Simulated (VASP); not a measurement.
System: SnS2, a sheet with vacuum.

```
S Sn
1.0
     3.63900    0.00000    0.00000
    -1.81950   -3.15147    0.00000
     0.00000    0.00000  -18.93400
S Sn
2 1
Cartesian
  0.0000 0.0000 -8.0000
  0.0000 -2.1010 -10.9340
  1.8195 -1.0505 -9.4270
```

This cell differs from its parent crystal: last atom moved by 0.04 Å along z.

Base run:

- Program: VASP 6.6.1
- Functional: revPBE
- Potentials or basis: VASP PAW PBE potentials, release 64 (S, Sn_d)
- Cutoff: 590 eV
- k mesh: 14 × 14 × 1
- Occupations: gaussian, width 0.03 eV
- Spin: no spin polarisation

Its results: band gap on the k mesh 1.66 eV (least direct gap 1.94 eV); largest force 0.879 eV/Å.

**Question.** The run is repeated on the same cell with these changes: cutoff from 590 eV to 340 eV; k mesh from 14 × 14 × 1 to 7 × 7 × 1. What comes out?

**Answer.** Band gap on the k mesh 1.76 eV (least direct gap 2.02 eV); largest force 0.881 eV/Å.

Caveats: the PAW data sets were made with another functional, which shifts forces and pressure a little; spin-orbit coupling is left out, which moves the levels of the heavy elements.

A k mesh can miss the band edges.

Of two timed runs behind this (revPBE single point; inputs of 3 atoms), the shorter took 18 s of wall time and the longer 1.7 min, on one MPI rank of AMD EPYC 9R45 (Zen 5). Launch command: `mpirun -np 1 vasp_std > vasp.out`. The hosts were shared, so the times are rough.
